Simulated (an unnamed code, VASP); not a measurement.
HgH3 in VASP and in the unnamed code

```
Hg H
1.0
     7.23782    0.00000    0.00000
     0.00000    7.23782    0.00000
     0.00000    0.00000    7.23782
Hg H
2 6
Direct
  0.50000 0.50000 0.50000
  0.00000 0.00000 0.00000
  0.05249 0.50000 0.50000
  0.94751 0.50000 0.50000
  0.50000 0.05249 0.50000
  0.50000 0.94751 0.50000
  0.50000 0.50000 0.05249
  0.50000 0.50000 0.94751
```

Alike in both runs: task relaxation of the atoms; functional PBE; k mesh 4 × 4 × 4; occupations gaussian, width 0.02 eV; no spin polarisation.

|  | VASP | unnamed code |
| --- | --- | --- |
| version | VASP 6.6.1 | unnamed code |
| potentials or method | VASP PAW PBE potentials, release 64 (Hg, H) | scalar-relativistic, plane waves, PAW |
| plane-wave cutoff (eV) | 520 | 420 |
| valence electrons in the cell | 30 | 46 |

```tsv
	VASP	unnamed code	unnamed code less VASP
gap on the k mesh at the Fermi level, each at its own relaxed structure (eV)	4.89	4.88	-0.009
```

VASP's potentials hold 30 valence electrons a cell and the unnamed code's 46, so a difference there can come from the potentials and not from the codes. The unnamed code's warnings: stress scf threshold loose, xc potential rough in thin density.

Neither program's run includes spin-orbit coupling.

Cost of the runs:

|  | VASP | unnamed code |
| --- | --- | --- |
| wall time | not given | 15 s |
| run on | 1 core | 1 thread |
| processor | Intel Xeon 8481C | Intel Xeon Platinum 8488C (Sapphire Rapids) |
| launch command | `mpirun -np 1 vasp_std > vasp.out` | `dft run input.yaml --threads 1 --pin off --max-ram 2560MiB --backend cpu --events-out ev --progress --plain --runs-dir out` |

Each time is that of a single run on a host shared with other jobs, which can slow it. The unnamed code's time covers its whole relaxation, of 4 steps. The unnamed code was a development build.
